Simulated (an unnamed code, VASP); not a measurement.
# ZnS in VASP and in the unnamed code

INCAR

```
SYSTEM = ZnS
ALGO     = Normal         ! electronic algorithm
EDIFF    = 1E-6           ! SCF threshold, eV
ENCUT    = 520            ! plane-wave cutoff, eV
GGA      = PE             ! functional
ISIF     = 2              ! what is computed and relaxed
ISMEAR   = 0              ! smearing method
LASPH    = .True.         ! aspherical terms in the spheres
LCHARG   = .True.         ! write CHGCAR
LELF     = .True.         ! ELF
LREAL    = .False.        ! projectors in reciprocal space
LVHAR    = .True.       
LWAVE    = .False.        ! write WAVECAR
NBANDS   = 46             ! bands
NELM     = 100            ! most SCF steps
PREC     = Accurate       ! precision mode
SIGMA    = 0.05           ! smearing width, eV
```

File KPOINTS:

```
k-points
0
Gamma
  12 12 2
  0 0 0
```

The input POSCAR:

```
ZnS
1.0
    3.8467234434      0.0000000000      0.0000000000
   -1.9233617217      3.3313602233      0.0000000000
    0.0000000000      0.0000000000     12.5902250239
Zn S
4 4
Direct
   -0.0026470731     -0.0052941462      0.0000503469
    0.0026470731      0.0052941462      0.5000503469
    0.3258288912      0.6516577824      0.2500245137
    0.6741711088      0.3483422176      0.7500245137
   -0.0067660480     -0.0135320960      0.1872896978
    0.0067660480      0.0135320960      0.6872896978
    0.3353044971      0.6706089943      0.4376354415
    0.6646955029      0.3293910057      0.9376354415
```

Input for the unnamed code:

```yaml
crystal:
  lattice:
    - [3.8467234434, 0.0, 0.0]
    - [-1.9233617217, 3.3313602233, 0.0]
    - [0.0, 0.0, 12.5902250239]
  atoms:
    - { symbol: Zn, position: [-0.0026470731, -0.0052941462, 5.03469e-05] }
    - { symbol: Zn, position: [0.0026470731, 0.0052941462, 0.5000503469] }
    - { symbol: Zn, position: [0.3258288912, 0.6516577824, 0.2500245137] }
    - { symbol: Zn, position: [0.6741711088, 0.3483422176, 0.7500245137] }
    - { symbol: S, position: [-0.006766048, -0.013532096, 0.1872896978] }
    - { symbol: S, position: [0.006766048, 0.013532096, 0.6872896978] }
    - { symbol: S, position: [0.3353044971, 0.6706089943, 0.4376354415] }
    - { symbol: S, position: [0.6646955029, 0.3293910057, 0.9376354415] }
basis:
  ecutwfc: 420
kpoints:
  mp_grid: { grid: [12, 12, 2] }
hamiltonian:
  xc: pbe
scf:
  occupations: { method: gaussian, width: 0.05 }
output:
  forces: true
  stress: true
  eigenvalues: true
```

Change from the starting cell: mode 4 (55.7 1/cm) frozen in, largest displacement -0.050 Å.

Alike in both runs: task single point; functional PBE; k mesh 12 × 12 × 2; occupations gaussian, width 0.05 eV; no spin polarisation.

|  | VASP | unnamed code |
| --- | --- | --- |
| version | VASP 6.6.1 | unnamed code |
| potentials or method | VASP PAW PBE potentials, release 64 (Zn, S) | scalar-relativistic, plane waves, PAW |
| plane-wave cutoff (eV) | 520 | 420 |
| valence electrons in the cell | 72 | 72 |

VASP gave:

```
gap on the k mesh at the Fermi level (eV) : 2.05
least direct gap on the mesh (eV)         : 2.05
pressure (GPa)                            : 0.2
rms of the force components (eV/Å)        : 0.013
```

Question: Which values does the unnamed code return?

Answer: gap on the k mesh at the Fermi level (eV): 2.04; least direct gap on the mesh (eV): 2.04; pressure (GPa): 0.0; rms of the force components (eV/Å): 0.013.

Atom by atom the forces differ by 0.001 eV/Å (rms over components).

Cost of the runs:

- unnamed code: 53 s of wall time on 2 threads of an Intel Xeon at 2.5 GHz (Skylake/Cascade Lake), started by `dft run input.yaml --threads 2 --pin off --max-ram 5120MiB --backend cpu --events-out ev --progress --plain --runs-dir out`.

Each run was timed once on a shared host, so it is rough. A time includes anything else that the run computed. The unnamed code was a development build. These times show the scale of the cost.
